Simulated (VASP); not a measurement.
Wanted: the native input for a VASP 6.6.1 run.

| Item | Value |
| --- | --- |
| Task | relaxation of volume and atoms at fixed shape |
| Functional | PBEsol |
| Potentials or basis | VASP PAW PBE potentials, release 64 (Tc_pv) |
| Cutoff | 500 eV |
| k mesh | 9 × 9 × 5 |
| Occupations | methfessel-paxton, width 0.1 eV |
| Spin | no spin polarisation |
| Dipole correction | no |
| Further INCAR settings | ALGO = Normal; EDIFF = 1e-07; IBRION = 2; EDIFFG = -0.02; NSW = 50; ISIF = 8 |

The structure of Tc lies in POSCAR:

```
Tc
1.0
    2.7400000000      0.0000000000      0.0000000000
   -1.3700000000      2.3729100000      0.0000000000
    0.0000000000      0.0000000000      4.3980000000
Tc
2
Direct
    0.3333333333      0.6666666667      0.2500000000
    0.6666666667      0.3333333333      0.7500000000
```

The input as run:

INCAR

```
PREC = Accurate
ENCUT = 500
EDIFF = 1E-7
ISMEAR = 1
SIGMA = 0.1
LREAL = F
LASPH = T
NELM = 120
ALGO = Normal
ISIF = 8
LWAVE = F
LCHARG = F
GGA = PS
IBRION = 2
NSW = 50
EDIFFG = -0.02
GGA_COMPAT = F
NELMIN = 4
```

KPOINTS

```
Automatic mesh
0
Gamma
  9 9 5
```

Potentials or basis: VASP PAW PBE potentials, release 64 (Tc_pv).

Command:

```bash
$ cat potpaw_PBE.64/Tc_pv/POTCAR > POTCAR
$ mpirun -np 1 vasp_std > vasp.out
```

It gave:

The relaxed volume is 13.99 Å³/atom, the relaxed cell is a = 2.720 Å, b = 2.720 Å, c = 4.366 Å, α = 90.00°, β = 90.00°, γ = 120.00° and the space group after relaxing (to 0.1 Å) is P6_3/mmc (No. 194). The energy gained by relaxing is 7.0 meV/atom and the ionic steps are 3. The pressure after relaxing is -0.2 GPa and the band gap on the k mesh is zero (bands 13 and 14 overlap by 2.36 eV).

Caveat: the PAW data sets were made with another functional, which shifts forces and pressure a little.

It took 38 s on 1 thread of Intel Xeon 8481C (shared host), peak memory 0.14 GiB.
